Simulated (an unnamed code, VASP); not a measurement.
**Au: VASP beside the unnamed code**

```xyz
2
Lattice="0.0000 -2.0455 -2.0455 0.0000 2.0455 -2.0455 4.0910 0.0000 0.0000" Properties=species:S:1:pos:R:3 pbc="T T T"
Au    2.0455    0.1061   -1.9394
Au    0.0000   -0.1061   -0.1061
```

Change from the starting cell: mode 4 (85.4 1/cm) frozen in, largest displacement +0.150 Å.

Alike in both runs: task single point; functional PBEsol; k mesh 16 × 16 × 12; occupations gaussian, width 0.15 eV; no spin polarisation.

```csv
,VASP,unnamed code
version,VASP 6.6.1,unnamed code
potentials or method,"VASP PAW PBE potentials, release 64 (Au)","scalar-relativistic, plane waves, PAW"
plane-wave cutoff (eV),520,420
valence electrons in the cell,22,38
```

```csv
,VASP,unnamed code,unnamed code less VASP
gap on the k mesh at the Fermi level (eV),none,none,-
pressure (GPa),1.8,2.1,+0.30
"traceless stress, the component that is largest in VASP (GPa)",3.07,3.10,+0.025
rms of the force components (eV/Å),0.419,0.421,+0.0023
```

VASP's potentials were made for PBE, not for PBEsol. Atom by atom the forces differ by 0.002 eV/Å (rms over components). A gap of «none» marks a metal or a gap that the smearing closes. The functional is the same, so the differences come from potentials, cutoffs and numerics. VASP's potentials hold 22 valence electrons a cell and the unnamed code's 38, so a difference there can come from the potentials and not from the codes.

Neither program's run includes spin-orbit coupling.

Cost of the runs:

|  | VASP | unnamed code |
| --- | --- | --- |
| wall time | not given | 3.2 s |
| run on | 1 core | 2 threads |
| processor | Intel Xeon 6975P-C (Granite Rapids) | AMD EPYC 9R45 (Zen 5) |
| launch command | `mpirun -np 1 vasp_std > vasp.out` | `dft run input.yaml --threads 2 --pin off --max-ram 5120MiB --backend cpu --events-out ev --progress --plain --runs-dir out` |

Each time is that of a single run on a host shared with other jobs, which can slow it. A run may also have computed things that aren't shown. The unnamed code was a development build. These times show the scale of the cost.
